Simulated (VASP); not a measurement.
# CdS (P6_3mc) in VASP: further runs, part 2 of 2

VASP 6.6.1. The steps go on from the part before.

### Step 3. Single point, LDA

INCAR

```
SYSTEM = CdS
PREC     = Accurate       ! precision mode
ENCUT    = 520            ! plane-wave cutoff, eV
EDIFF    = 1E-6           ! SCF threshold, eV
ISMEAR   = -1             ! smearing method
SIGMA    = 0.1            ! smearing width, eV
LREAL    = .False.        ! projectors in reciprocal space
LASPH    = .True.         ! aspherical terms in the spheres
NELM     = 60             ! most SCF steps
ALGO     = Normal         ! electronic algorithm
ISIF     = 2              ! what is computed and relaxed
LWAVE    = .False.        ! write WAVECAR
LCHARG   = .False.        ! write CHGCAR
NBANDS   = 26             ! bands
```

KPOINTS

```
Automatic mesh
0
Gamma
  12 12 6
  0 0 0
```

POSCAR

```
CdS
1.0
    4.0734310710      0.0000000000      0.0000000000
   -2.0367155355      3.5276947880      0.0000000000
    0.0000000000      0.0000000000      6.6387229114
Cd S
2 2
Direct
    0.3333333333      0.6666666667     -0.0005218333
    0.6666666667      0.3333333333      0.4994781667
    0.3333333333      0.6666666667      0.3755218333
    0.6666666667      0.3333333333      0.8755218333
```

Potentials or basis: VASP PAW LDA potentials, release 64 (Cd, S).

Launch:

```console
cat potpaw_LDA.64/Cd/POTCAR potpaw_LDA.64/S/POTCAR > POTCAR
mpirun -np 1 vasp_std > vasp.out
```

OUTCAR:

```text
SYSTEM = CdS
   PREC = Accurate
   ENCUT = 520
   EDIFF = 1E-6
   ISMEAR = -1
   LREAL = .False.
   LASPH = .True.
   NELM = 60
   ISIF = 2

 ion  position               nearest neighbor table
   1  0.333  0.667  0.999-   4 2.49   4 2.49   4 2.49   3 2.50
   2  0.667  0.333  0.499-   3 2.49   3 2.49   3 2.49   4 2.50
   3  0.333  0.667  0.376-   2 2.49   2 2.49   2 2.49   1 2.50
   4  0.667  0.333  0.876-   1 2.49   1 2.49   1 2.49   2 2.50

  LATTYP: Found a hexagonal cell.
 ALAT       =     4.0734310710
 C/A-ratio  =     1.6297619367

  Lattice vectors:

 A1 = (   4.0734310710,   0.0000000000,   0.0000000000)
 A2 = (  -2.0367155355,   3.5276947880,   0.0000000000)
 A3 = (   0.0000000000,   0.0000000000,   6.6387229114)

Analysis of symmetry for initial positions (statically):
=====================================================================
 Subroutine PRICEL returns:
 Original cell was already a primitive cell.

 Routine SETGRP: Setting up the symmetry group for a
 hexagonal supercell.
[... 168 lines left out ...]
  free energy    TOTEN  =       -14.81806997 eV

  energy without entropy =      -14.81798740  energy(sigma->0) =      -14.81802869

 E-fermi :   2.1633     XC(G=0):  -9.7605

 val. band max:        1.4811241126   @ k =   0.0000   0.0000   0.0000
 cond. band min:       2.5371494715   @ k =   0.0000   0.0000   0.0000
 fundamental gap:      1.0560253589
 Fermi energy:         2.1633068599

 k-point     1 :       0.0000    0.0000    0.0000
  band No.  band energies     occupation
      1     -11.1342      2.00000
      2     -10.6459      2.00000
      3      -6.4382      2.00000
      4      -6.4274      2.00000
      5      -6.4274      2.00000
      6      -6.3335      2.00000
[... 685 lines left out ...]
     25       9.4604      0.00000
     26      10.4412      0.00000

 [... further k-points ...]

------------------------ aborting loop because EDIFF is reached ----------------------------------------

  FORCE on cell =-STRESS in cart. coord.  units (eV):
  Direction    XX          YY          ZZ          XY          YZ          ZX
  --------------------------------------------------------------------------------------
  -------------------------------------------------------------------------------------
  Total        0.3278798      0.3278798      0.3277518      0.0000000      0.0000000      0.0000000
  in kB        5.5066741      5.5066741      5.5045237      0.0000000      0.0000000      0.0000000
  external PRESSURE =       5.5059573 kB  Pullay stress =       0.0000000 kB

 VOLUME and BASIS-vectors are now :
 -----------------------------------------------------------------------------
  energy-cutoff  :      520.00
  volume of cell :       95.40
      direct lattice vectors                 reciprocal lattice vectors
     4.073431071  0.000000000  0.000000000     0.245493291  0.141735618  0.000000000
    -2.036715535  3.527694788  0.000000000     0.000000000  0.283471235  0.000000000
     0.000000000  0.000000000  6.638722911     0.000000000  0.000000000  0.150631381

 POSITION                                       TOTAL-FORCE (eV/Angst)
 -----------------------------------------------------------------------------------
     -0.00000      2.35180      6.63526        -0.000000      0.000000      0.001114
      2.03672      1.17590      3.31590         0.000000      0.000000      0.001114
     -0.00000      2.35180      2.49299        -0.000000     -0.000000     -0.001114
      2.03672      1.17590      5.81235         0.000000      0.000000     -0.001114
 -----------------------------------------------------------------------------------
    total drift:                                0.000000      0.000000      0.000960

  FREE ENERGIE OF THE ION-ELECTRON SYSTEM (eV)
  ---------------------------------------------------
  free  energy   TOTEN  =       -14.8180699733 eV

  energy  without entropy=      -14.8179874020  energy(sigma->0) =      -14.81802869
```

stdout:

```text
POSCAR found type information on POSCAR CdS
 POSCAR found :  2 types and       4 ions
 scaLAPACK will be used
 LDA part: xc-table for (Slater(with rela. corr.)+CA(PZ))
 , standard interpolation
 POSCAR, INCAR and KPOINTS ok, starting setup
 FFT: planning ... GRIDC
 FFT: planning ... GRID_SOFT
 FFT: planning ... GRID
 WAVECAR not read
 entering main loop
```

Wall time 91 s (1 thread of Intel Xeon 6975P-C (Granite Rapids), shared host); peak memory 0.27 GiB.

What came out:

```
Free energy            : -14.8181 eV
Pressure               : 0.6 GPa
Band gap on the k mesh : 1.06 eV
```

A k mesh can miss the band edges.

### Step 4. Single point, LDA

This run uses another cell than the first one, of 20.42 Å³/atom.

INCAR

```
PREC = Accurate
ENCUT = 500
EDIFF = 1E-6
ISMEAR = 0
SIGMA = 0.01
LREAL = False
LASPH = True
NELM = 120
ALGO = Normal
ISIF = 2
LWAVE = False
LCHARG = True
LELF = True
LVHAR = True
NBANDS = 26
GGA_COMPAT = False
```

KPOINTS

```
regular mesh
0
Gamma
  6 6 4
```

POSCAR

```
CdS
1.0
    3.8523686657      0.0000000000      0.0000000000
   -1.9261843329      3.3362491292      0.0000000000
    0.0000000000      0.0000000000      6.3540937318
Cd S
2 2
Direct
    0.3333333333      0.6666666667      0.0014479203
    0.6666666667      0.3333333333      0.5014479203
    0.3333333333      0.6666666667      0.3735520797
    0.6666666667      0.3333333333      0.8735520797
```

Launch:

```console
cat potpaw_LDA.64/Cd/POTCAR potpaw_LDA.64/S/POTCAR > POTCAR
mpirun -np 1 vasp_std > vasp.out
```

It took 41 s on 1 thread of Intel Xeon 8481C, shared host; peak memory 0.17 GiB.

The run converged. Its results:

- Free energy: -14.1876 eV
- Pressure: 16.0 GPa
- Largest force: 0.004 eV/Å
- Band gap on the k mesh: 1.36 eV

Forces in eV/Å, atoms in the order of the input:
```
Cd   0.000  0.000  0.004
Cd   0.000  0.000  0.004
S    0.000  0.000 -0.004
S    0.000  0.000 -0.004
```

Levels at points of the mesh, in eV from the valence-band top:
```csv
k point,band 16,band 17,band 18,band 19,band 20,band 21
"(0.00, 0.00, 0.00)",-0.14,0.00,0.00,1.36,2.87,6.22
"(0.50, 0.00, 0.00)",-2.70,-1.99,-1.08,3.59,3.82,4.68
"(0.00, 0.00, 0.50)",-0.58,-0.58,-0.58,3.01,3.01,6.12
"(0.50, 0.00, 0.50)",-1.98,-1.94,-1.94,3.17,3.17,5.20
```

Caveat: the cell stands under pressure.

### Step 5. Summary

```csv
task,cell,k mesh,cutoff (eV),smearing,gap on the mesh (eV),pressure (GPa)
relaxation of cell and atoms,"relaxed to 10 GPa from a = 4.073, b = 4.073, c = 6.639 Å, angles 90.0, 90.0, 120.0°, 4 atoms, atomic positions A",6 × 6 × 4,600,gaussian 0.01 eV,1.28,10.0
single point,"a = 4.073, b = 4.073, c = 6.639 Å, angles 90.0, 90.0, 120.0°, 4 atoms, atomic positions A",12 × 12 × 6,520,fermi-dirac 0.1 eV,1.06,0.6
single point,"a = 3.852, b = 3.852, c = 6.354 Å, angles 90.0, 90.0, 120.0°, 4 atoms, atomic positions B",6 × 6 × 4,500,gaussian 0.01 eV,1.36,16.0
```

Alike in all rows: level LDA; potentials or basis VASP PAW LDA potentials, release 64 (Cd, S); no spin polarisation.

Caveats: the cell is relaxed towards a set pressure, so the run minimises the enthalpy, not the energy (at least some runs); the cell stands under pressure (at least some runs).

Absolute energies hang on the potentials; compare differences alone.
